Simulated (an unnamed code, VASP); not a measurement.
## TiCdC4N4 in VASP and in the unnamed code

```xyz
10
Lattice="6.3440 0.0000 0.0000 0.0000 6.3440 0.0000 0.0000 0.0000 6.3440" Properties=species:S:1:pos:R:3 pbc="T T T"
Ti    0.0000    0.0000    0.0000
Cd    3.1720    3.1720    3.1720
C     1.2381    1.2381    1.2381
C     1.2381    5.1060    5.1060
C     5.1060    1.2381    5.1060
C     5.1060    5.1060    1.2381
N     1.9136    1.9136    1.9136
N     1.9136    4.4304    4.4304
N     4.4304    1.9136    4.4304
N     4.4304    4.4304    1.9136
```

Alike in both runs: functional PBE; k mesh 4 × 4 × 4; occupations gaussian, width 0.1 eV; collinear spin.

The unnamed code relaxed the structure, and its values are those at the end. VASP's run is a single point on that final structure, the one shown.

|  | VASP | unnamed code |
| --- | --- | --- |
| version | VASP 6.6.1 | unnamed code |
| potentials or method | VASP PAW PBE potentials, release 64 (Ti_sv, Cd, C, N) | scalar-relativistic, plane waves, PAW |
| plane-wave cutoff (eV) | 520 | 420 |
| valence electrons in the cell | 60 | 68 |

```tsv
	VASP	unnamed code	unnamed code less VASP
gap on the k mesh at the Fermi level (eV)	0.90	0.91	+0.002
least direct gap on the mesh (eV)	0.93	0.93	+0.001
pressure (GPa)	0.7	0.3	-0.43
rms of the force components (eV/Å)	0.173	0.008	-0.1652
net moment per atom (μB)	0.20	0.20	0.000
size of the moment on the site where the two differ most (μB)	1.32	1.05	-0.262
```

Site moments also hang on the region over which each program counts them. One of these differences is far larger than is usual between the two programs; its cause wasn't traced. With one functional, cell and mesh, what is left measures potentials, basis and numerics. VASP's potentials hold 60 valence electrons a cell and the unnamed code's 68, so a difference there can come from the potentials and not from the codes.

Noted on VASP's run: the standard files for N, O and F lose accuracy on very short bonds.

Run times:

- unnamed code: 82 s of wall time on 1 thread of an Intel Xeon Platinum 8488C (Sapphire Rapids), started by `dft run input.yaml --threads 1 --pin off --max-ram 2560MiB --backend cpu --events-out ev --progress --plain --runs-dir out`.

Each run was timed once on a host shared with other jobs, which can slow it. The unnamed code's time covers its whole relaxation, of 8 steps. The unnamed code was a development build. These times show the scale of the cost.
